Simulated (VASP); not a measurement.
Write the native input for VASP 6.6.1 that does the following.

- Task: single point
- Functional: revPBE
- Potentials or basis: VASP PAW PBE potentials, release 64 (Sr_sv, Rb_sv)
- Cutoff: 500 eV
- k mesh: 2 × 2 × 2
- Occupations: methfessel-paxton, width 0.0766 eV
- Spin: no spin polarisation
- Dipole correction: no
- Further INCAR settings: ALGO = Normal; EDIFF = 1e-06; NBANDS = 26

The structure of Rb3Sr lies in POSCAR:

```
Rb3Sr
1.0
    8.9124961606      0.0000000000      0.0000000000
    0.0000000000      8.9124961606      0.0000000000
    0.0000000000      0.0000000000      8.9124961606
Sr Rb
1 3
Direct
    0.0000000000      0.0000000000      0.0000000000
    0.5000000000      0.0000000000      0.0000000000
    0.0000000000      0.0000000000      0.5000000000
    0.0000000000      0.5000000000      0.0000000000
```

The input as run:

INCAR

```
PREC = Accurate
ENCUT = 500
EDIFF = 1E-6
ISMEAR = 1
SIGMA = 0.0766
LREAL = F
LASPH = T
NELM = 120
ALGO = Normal
ISIF = 2
LWAVE = F
LCHARG = F
GGA = RE
NBANDS = 26
GGA_COMPAT = F
```

KPOINTS

```
regular mesh
0
Gamma
  2 2 2
```

Potentials or basis: VASP PAW PBE potentials, release 64 (Sr_sv, Rb_sv).

Run with:

```sh
$ cat potpaw_PBE.64/Sr_sv/POTCAR potpaw_PBE.64/Rb_sv/POTCAR > POTCAR
$ mpirun -np 1 vasp_std > vasp.out
```

It gave:

```
Pressure               : 0.0 GPa
Band gap on the k mesh : zero (an odd number of electrons rules out a gap without spin polarisation)
```

Caveat: the PAW data sets were made with another functional, which shifts forces and pressure a little.

Run time: 120 s on 1 thread of Intel(R) Xeon(R) Processor (Emerald Rapids), on a shared host, peak memory 0.72 GiB.
